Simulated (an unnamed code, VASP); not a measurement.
## Rh in VASP and in the unnamed code

```xyz
1
Lattice="0.0000 1.8939 1.8939 1.8939 0.0000 1.8939 1.8939 1.8939 0.0000" Properties=species:S:1:pos:R:3 pbc="T T T"
Rh    0.0000    0.0000    0.0000
```

Alike in both runs: functional r2SCAN; dispersion rVV10; k mesh 18 × 18 × 18; occupations gaussian, width 0.1 eV; no spin polarisation.

The unnamed code relaxed the structure, and its values are those at the end. VASP's run is a single point on that final structure, the one shown.

|  | VASP | unnamed code |
| --- | --- | --- |
| version | VASP 6.6.1 | unnamed code |
| potentials or method | VASP PAW PBE potentials, release 64 (Rh_pv) | scalar-relativistic, plane waves, PAW |
| plane-wave cutoff (eV) | 550 | 500 |
| valence electrons in the cell | 15 | 17 |

|  | VASP | unnamed code | unnamed code less VASP |
| --- | --- | --- | --- |
| gap on the k mesh at the Fermi level (eV) | none | none | - |
| pressure (GPa) | 1.5 | 0.0 | -1.53 |

VASP's potentials were made for PBE, not for r2SCAN. A gap of «none» marks a metal or a gap that the smearing closes. VASP's potentials hold 15 valence electrons a cell and the unnamed code's 17, so a difference there can come from the potentials and not from the codes.

How long it took:

- unnamed code: 7.3 s of wall time on 4 threads of an Intel Xeon Platinum 8259CL (Skylake/Cascade Lake), started by `dft run input.yaml --threads 4 --pin off --max-ram 12288MiB --backend cpu --events-out ev --progress --plain --runs-dir out`.

Each time is that of a single run on a shared host, so it is rough. The unnamed code's time covers its whole relaxation, of 4 steps. The unnamed code was a development build.
